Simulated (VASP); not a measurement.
Set up this calculation in VASP 6.6.1, as the native input.

```
Task                   : relaxation of cell and atoms
Functional             : PBE
Potentials or basis    : VASP PAW PBE potentials, release 64 (Si)
Cutoff                 : 500 eV
k mesh                 : 18 × 18 × 1
Occupations            : fermi-dirac, width 0.05 eV
Spin                   : no spin polarisation
Dipole correction      : yes
Further INCAR settings : ALGO = Normal; EDIFF = 1e-07; NELMDL = -8; IBRION = 2; EDIFFG = -0.01; NSW = 80; ISIF = 3
```

The structure of Si lies in POSCAR:

```
Si
1.0
    2.2200000000      0.0000000000      0.0000000000
    0.0000000000      2.2200000000      0.0000000000
    0.0000000000      0.0000000000     22.0000000000
Si
1
Direct
    0.0000000000      0.0000000000      0.5000000000
```

These files were run (other wordings do the same):

INCAR

```
SYSTEM = Si
ALGO = Normal
DIPOL = 0.5 0.5 0.500
EDIFF = 1E-7
EDIFFG = -0.01
ENCUT = 500
GGA = PE
GGA_COMPAT = .FALSE.
IBRION = 2
IDIPOL = 3
ISIF = 3
ISMEAR = -1
LASPH = .TRUE.
LCHARG = .FALSE.
LDIPOL = .TRUE.
LREAL = .FALSE.
LWAVE = .FALSE.
NELM = 120
NELMDL = -8
NELMIN = 4
NSW = 80
PREC = Accurate
SIGMA = 0.05
```

KPOINTS

```
k-points
0
G
  18 18 1
  0 0 0
```

Potentials or basis: VASP PAW PBE potentials, release 64 (Si).

Command:

```bash
$ cat potpaw_PBE.64/Si/POTCAR > POTCAR
$ mpirun -np 1 vasp_std > vasp.out
```

Results of the run:

| Item | Value |
| --- | --- |
| Relaxed cell | a = 2.406 Å, b = 2.406 Å, c = 22.000 Å, α = 90.00°, β = 90.00°, γ = 90.00° |
| Space group after relaxing (to 0.1 Å) | P4/mmm (No. 123) |
| Energy gained by relaxing | 335.3 meV/atom |
| Ionic steps | 5 |
| Band gap on the k mesh | zero (bands 2 and 3 overlap by 1.02 eV) |

Wall time 64 s on 1 thread of Intel Xeon 8481C (shared host), peak memory 0.2 GiB.
